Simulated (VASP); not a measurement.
The system is Ga3C.

```
Ga C
1.0
     4.34097    0.00000    0.00000
     0.00000    4.34097    0.00000
     0.00000    0.00000    4.34097
Ga C
3 1
Direct
  0.50000 0.00000 0.00000
  0.00000 0.50000 0.00000
  0.00000 0.00000 0.50000
  0.00000 0.00000 0.00000
```

| Property | Result |
| --- | --- |
| Program | VASP 6.6.1 |
| Task | relaxation of cell and atoms |
| Functional | PBE |
| Potentials or basis | VASP PAW PBE potentials, release 64 (Ga_d, C) |
| Cutoff | 600 eV |
| k mesh | 10 × 10 × 10 |
| Occupations | gaussian, width 0.1 eV |
| Spin | no spin polarisation |

At the start: pressure 1.2 GPa; volume 20.45 Å³/atom.

**Question.** How do energy, volume and symmetry change on relaxing?

**Answer.** Over 3 steps the energy falls by 2.1 meV/atom and the volume is 21.04 Å³/atom (+2.9 %); space group Pm-3m (No. 221, to 0.1 Å) before and after.

The path:
```csv
step,energy change (eV),largest force (eV/Å),pressure (GPa),volume (Å³)
1,0.0000,0.0000,1.19,81.80
2,-0.0080,0.0000,0.26,83.61
3,-0.0084,0.0000,-0.02,84.16
```

Final structure:
```
Ga C
1.0
     4.38224    0.00000    0.00000
     0.00000    4.38224    0.00000
     0.00000    0.00000    4.38224
Ga C
3 1
Direct
  0.50000 0.00000 0.00000
  0.00000 0.50000 0.00000
  0.00000 0.00000 0.50000
  0.00000 0.00000 0.00000
```

Cost: the PBE cell relaxation behind this (4 atoms in its input) needed 10 min on one MPI rank of virtual AMD Turin. Launch command: `mpirun -np 1 vasp_std > vasp.out`. The host was shared, so the time is rough.
